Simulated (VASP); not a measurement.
# Te2W (n.a) in VASP: single point with PBEsol

Aim: the single point of Te2W (n.a) with PBEsol.

Program: VASP 6.6.1. These are calculated values, not measurements. Logs are shortened: lines on timing, memory, paths and dates and some standing lists are left out, and cuts for length are marked.

### 1 The cell of the first run

The cell holds a slab with vacuum, 3 atoms: a = 3.429 Å, b = 3.429 Å, c = 22.240 Å, α = 90.00°, β = 90.00°, γ = 120.00°.

### 2 Single point, PBEsol

INCAR reads:

```
PREC = Accurate ; ENCUT = 400
EDIFF = 1E-6 ; ISMEAR = 0
SIGMA = 0.04 ; LREAL = F
LASPH = T ; NELM = 120
ALGO = Normal ; ISIF = 2
LWAVE = F ; LCHARG = F
LDIPOL = T ; IDIPOL = 3
DIPOL = 0.5 0.5 0.419 ; GGA = PS
NBANDS = 20 ; GGA_COMPAT = F
NELMDL = -8
```

KPOINTS reads:

```
Automatic mesh
0
Gamma
  12 12 1
```

POSCAR reads:

```
Te2W
1.0
    3.4286978099      0.0000000000      0.0000000000
   -1.7143489050      2.9693394053      0.0000000000
    0.0000000000      0.0000000000     22.2400000000
Te W
2 1
Direct
    0.6666666667      0.3333333333      0.3365669412
    0.6666666667      0.3333333333      0.5020217410
    0.3333333333      0.6666666667      0.4192377451
```

Potentials or basis: VASP PAW PBE potentials, release 64 (Te, W_sv).

On the command line:

```sh
> cat potpaw_PBE.64/Te/POTCAR potpaw_PBE.64/W_sv/POTCAR > POTCAR
> mpirun -np 1 vasp_std > vasp.out
```

OUTCAR:

```text
PREC = Accurate
   ENCUT = 400
   EDIFF = 1E-6
   ISMEAR = 0
   LREAL = F
   LASPH = T
   NELM = 120
   ISIF = 2
   GGA = PS
   NELMDL = -8

 ion  position               nearest neighbor table
   1  0.667  0.333  0.337-   3 2.70   3 2.70   3 2.70   2 3.68
   2  0.667  0.333  0.502-   3 2.70   3 2.70   3 2.70   1 3.68
   3  0.333  0.667  0.419-   1 2.70   1 2.70   1 2.70   2 2.70   2 2.70   2 2.70

  LATTYP: Found a hexagonal cell.
 ALAT       =     3.4286978099
 C/A-ratio  =     6.4864275690

  Lattice vectors:

 A1 = (   3.4286978099,   0.0000000000,   0.0000000000)
 A2 = (  -1.7143489050,   2.9693394053,   0.0000000000)
 A3 = (   0.0000000000,   0.0000000000,  22.2400000000)

Analysis of symmetry for initial positions (statically):
=====================================================================
 Subroutine PRICEL returns:
 Original cell was already a primitive cell.

 Routine SETGRP: Setting up the symmetry group for a
 hexagonal supercell.

 Subroutine GETGRP returns: Found  6 space group operations
 (whereof  6 operations were pure point group operations)
 out of a pool of 24 trial point group operations.

The static configuration has the point symmetry C_3v.

Analysis of symmetry for dynamics (positions and initial velocities):
=====================================================================
 Subroutine PRICEL returns:
 Original cell was already a primitive cell.

 Routine SETGRP: Setting up the symmetry group for a
 hexagonal supercell.

 Subroutine GETGRP returns: Found  6 space group operations
 (whereof  6 operations were pure point group operations)
 out of a pool of 24 trial point group operations.

The dynamic configuration has the point symmetry C_3v.

 Subroutine INISYM returns: Found  6 space group operations
 (whereof  6 operations are pure point group operations),
 and found     1 'primitive' translations

----------------------------------------------------------------------------------------

                                     Primitive cell

  volume of cell :     226.4247

  direct lattice vectors                    reciprocal lattice vectors
     3.428697810  0.000000000  0.000000000     0.291655916  0.168387622  0.000000000
    -1.714348905  2.969339405  0.000000000     0.000000000  0.336775243  0.000000000
     0.000000000  0.000000000 22.240000000     0.000000000  0.000000000  0.044964029

  length of vectors
     3.428697810  3.428697810 22.240000000     0.336775243  0.336775243  0.044964029

  position of ions in fractional coordinates (direct lattice)
     0.666666667  0.333333333  0.336566941
     0.666666667  0.333333333  0.502021741
     0.333333333  0.666666667  0.419237745

  ion indices of the primitive-cell ions
   primitive index   ion index
                 1           1
                 2           2
                 3           3

----------------------------------------------------------------------------------------

 KPOINTS: Automatic mesh

Automatic generation of k-mesh.
 Grid dimensions read from file:
 generate k-points for:   12   12    1

 Generating k-lattice:

  Cartesian coordinates                     Fractional coordinates (reciprocal lattice)
     0.024304660  0.014032302  0.000000000     0.083333333  0.000000000  0.000000000
     0.000000000  0.028064604  0.000000000     0.000000000  0.083333333  0.000000000
     0.000000000  0.000000000  0.044964029     0.000000000  0.000000000  1.000000000

  Length of vectors
     0.028064604  0.028064604  0.044964029

  Shift w.r.t. Gamma in fractional coordinates (k-lattice)
     0.000000000  0.000000000  0.000000000

 Subroutine IBZKPT returns following result:
 ===========================================

 Found     19 irreducible k-points:

 Following reciprocal coordinates:
            Coordinates               Weight
  0.000000  0.000000  0.000000      1.000000
  0.083333  0.000000  0.000000      6.000000
  0.166667  0.000000  0.000000      6.000000
  0.250000 -0.000000  0.000000      6.000000
  0.333333  0.000000  0.000000      6.000000
  0.416667  0.000000  0.000000      6.000000
[... 11 lines left out ...]
  0.333333  0.250000  0.000000     12.000000
  0.333333  0.333333  0.000000      2.000000
   k-points           NKPTS =     19   k-points in BZ     NKDIM =     19   number of bands    NBANDS=     20
   number of dos      NEDOS =    301   number of ions     NIONS =      3
   total plane-waves  NPLWV =  86400
   dimension x,y,z NGX =    24 NGY =   24 NGZ =  150
   dimension x,y,z NGXF=    48 NGYF=   48 NGZF=  300
   ions per type =               2   1
   NGX,Y,Z   is equivalent  to a cutoff of  11.64, 11.64, 11.21 a.u.
   NGXF,Y,Z  is equivalent  to a cutoff of  23.27, 23.27, 22.43 a.u.
 SYSTEM =  unknown system
   PREC   = accura    normal or accurate (medium, high low for compatibility)
   ISTART =      0    job   : 0-new  1-cont  2-samecut
   ICHARG =      2    charge: 1-file 2-atom 10-const
   ISPIN  =      1    spin polarized calculation?
   LNONCOLLINEAR =      F non collinear calculations
   LSORBIT =      F    spin-orbit coupling
   LASPH  =      T    aspherical Exc in radial PAW
   ENCUT  =  400.0 eV  29.40 Ry    5.42 a.u.   5.59  5.59 36.27*2*pi/ulx,y,z
   NELM   =    120;   NELMIN=  2; NELMDL= -8     # of ELM steps
   EDIFF  = 0.1E-05   stopping-criterion for ELM
   LREAL  =      F    real-space projection
   EDIFFG = 0.1E-04   stopping-criterion for IOM
   NSW    =      0    number of steps for IOM
   IBRION =     -1    ionic relax: 0-MD 1-quasi-New 2-CG
   NFREE  =      0    steps in history (QN), initial steepest desc. (CG)
   ISIF   =      2    stress and relaxation
   ISYM   =      2    0-nonsym 1-usesym 2-fastsym
   POTIM  = 0.5000    time-step for ionic-motion
   TEBEG  =    0.0;   TEEND  =   0.0 temperature during run
   PSTRESS=    0.0 pullay stress
   NELECT =      26.0000    total number of electrons
   NUPDOWN=      -1.0000    fix difference up-down
   EMIN   =  10.00;   EMAX   =-10.00  energy-range for DOS
   EFERMI =   0.00;   METHOD = LEGACY
   ISMEAR =     0;   SIGMA  =   0.04  broadening in eV -4-tet -1-fermi 0-gaus
   EFERMI_NEDOS =   21; number of points for ismear=-14 and -15
   IALGO  =     38    algorithm
   IMIX   =      4    mixing-type and parameters
     AMIX     =   0.40;   BMIX     =  1.00
     AMIX_MAG =   1.60;   BMIX_MAG =  1.00
  volume/ion in A,a.u.               =      75.47       509.33
  Fermi-wavevector in a.u.,A,eV,Ry     =   0.795716  1.503685  8.614715  0.633164
  Thomas-Fermi vector in A             =   1.902098
   LORBIT       =      0    0 simple, 1 ext, 2 COOP (PROOUT), +10 PAW based schemes
   GGA     = PS    functional components
   LHFCALC =     F    Hartree Fock is set to
   AEXX    =    0.0000 exact exchange contribution
   IVDW    =     0    specifies the selected vdW correction
   LEPSILON=     F    determine dielectric tensor
   LRPA    =     F    only Hartree local field effects (RPA)
 non-spin polarized calculation
 Gauss-broadening in eV      SIGMA  =   0.04
  energy-cutoff  :      400.00
  volume of cell :      226.42
 maximum number of plane-waves:      4165
 NGX is ok and might be reduce to    24
   NGX = 11   NGY = 11   NGZ = 73

 dipolmoment           0.000000      0.000000      0.000021 electrons x Angstroem

 number of electron      26.0000000 magnetization

 dipolmoment           0.000000      0.000000     -0.000174 electrons x Angstroem

 Free energy of the ion-electron system (eV)
  ---------------------------------------------------
  ext. energy  EPLUGINS =         0.00000000
  ---------------------------------------------------
  free energy    TOTEN  =       -21.00718587 eV

  energy without entropy =      -21.00718587  energy(sigma->0) =      -21.00718587

 E-fermi :  -0.3612     XC(G=0):  -3.9400

 val. band max:       -0.5601553610   @ k =   0.3333   0.3333   0.0000
 cond. band min:       0.7155938884   @ k =   0.1667   0.1667   0.0000
 fundamental gap:      1.2757492494
 Fermi energy:        -0.3612239668

 k-point     1 :       0.0000    0.0000    0.0000
  band No.  band energies     occupation
      1     -74.3240      2.00000
      2     -38.6126      2.00000
      3     -38.4725      2.00000
      4     -38.4725      2.00000
      5     -13.9834      2.00000
      6     -12.8268      2.00000
[... 12 lines left out ...]
     19       3.7663      0.00000
     20       4.3528      0.00000

 k-point     2 :       0.0833    0.0000    0.0000
  band No.  band energies     occupation
      1     -74.3237      2.00000
      2     -38.6106      2.00000
      3     -38.4825      2.00000
      4     -38.4749      2.00000
      5     -13.8690      2.00000
      6     -12.7496      2.00000
[... 12 lines left out ...]
     19       3.8970      0.00000
     20       4.5012      0.00000

 k-point     3 :       0.1667    0.0000    0.0000
  band No.  band energies     occupation
      1     -74.3226      2.00000
      2     -38.6051      2.00000
      3     -38.5096      2.00000
      4     -38.4813      2.00000
      5     -13.5348      2.00000
      6     -12.5244      2.00000
[... 12 lines left out ...]
     19       4.2693      0.00000
     20       4.8364      0.00000

 k-point     4 :       0.2500   -0.0000    0.0000
  band No.  band energies     occupation
      1     -74.3213      2.00000
      2     -38.5976      2.00000
      3     -38.5464      2.00000
      4     -38.4901      2.00000
      5     -13.0109      2.00000
      6     -12.1741      2.00000
[... 314 lines left out ...]
 k-point    18 :       0.3333    0.2500    0.0000
  band No.  band energies     occupation
      1     -74.3180      2.00000
      2     -38.5939      2.00000
      3     -38.5798      2.00000
      4     -38.5498      2.00000
      5     -11.1789      2.00000
      6     -11.0044      2.00000
[... 12 lines left out ...]
     19       5.2313      0.00000
     20       6.4476      0.00000

 k-point    19 :       0.3333    0.3333    0.0000
  band No.  band energies     occupation
      1     -74.3178      2.00000
      2     -38.5824      2.00000
      3     -38.5788      2.00000
      4     -38.5675      2.00000
      5     -11.0400      2.00000
      6     -10.9155      2.00000
[... 12 lines left out ...]
     19       4.6568      0.00000
     20       6.4876      0.00000

------------------------ aborting loop because EDIFF is reached ----------------------------------------

 vacuum level on the upper side and lower side of the slab       (xc-potential included)        -0.010        -0.007

  FORCE on cell =-STRESS in cart. coord.  units (eV):
  Direction    XX          YY          ZZ          XY          YZ          ZX
  --------------------------------------------------------------------------------------
  -------------------------------------------------------------------------------------
  Total        1.5216965      1.5216965      0.0556104     -0.0000000      0.0000000     -0.0000000
  in kB       10.7674978     10.7674978      0.3934979     -0.0000000      0.0000000     -0.0000000
  external PRESSURE =       7.3094978 kB  Pullay stress =       0.0000000 kB

 VOLUME and BASIS-vectors are now :
 -----------------------------------------------------------------------------
  energy-cutoff  :      400.00
  volume of cell :      226.42
      direct lattice vectors                 reciprocal lattice vectors
     3.428697810  0.000000000  0.000000000     0.291655916  0.168387622  0.000000000
    -1.714348905  2.969339405  0.000000000     0.000000000  0.336775243  0.000000000
     0.000000000  0.000000000 22.240000000     0.000000000  0.000000000  0.044964029

 POSITION                                       TOTAL-FORCE (eV/Angst)
 -----------------------------------------------------------------------------------
      1.71435      0.98978      7.48525         0.000000     -0.000000     -0.035309
      1.71435      0.98978     11.16496         0.000000      0.000000      0.004609
     -0.00000      1.97956      9.32385        -0.000000      0.000000      0.030700
 -----------------------------------------------------------------------------------
    total drift:                                0.000000     -0.000000     -0.000384

  FREE ENERGIE OF THE ION-ELECTRON SYSTEM (eV)
  ---------------------------------------------------
  free  energy   TOTEN  =       -21.0071858744 eV

  energy  without entropy=      -21.0071858744  energy(sigma->0) =      -21.00718587

 vacuum level on the upper side and lower side of the slab         4.120         4.125
```

Run time: 77 s. Hardware: 1 thread of Intel Xeon Platinum 8375C at 2.90GHz (Ice Lake), shared host; peak memory 0.29 GiB.

What came out:

| Item | Value |
| --- | --- |
| Free energy | -21.0072 eV |
| Largest force | 0.035 eV/Å |
| Band gap on the k mesh | 1.28 eV, indirect (least direct gap 1.45 eV) |

Forces in eV/Å, atoms in the order of the input:
```
Te   0.000  0.000 -0.035
Te   0.000  0.000  0.005
W    0.000  0.000  0.031
```

Caveat: the PAW data sets were made with another functional, which shifts forces and pressure a little; spin-orbit coupling is left out, which moves the levels of the heavy elements.
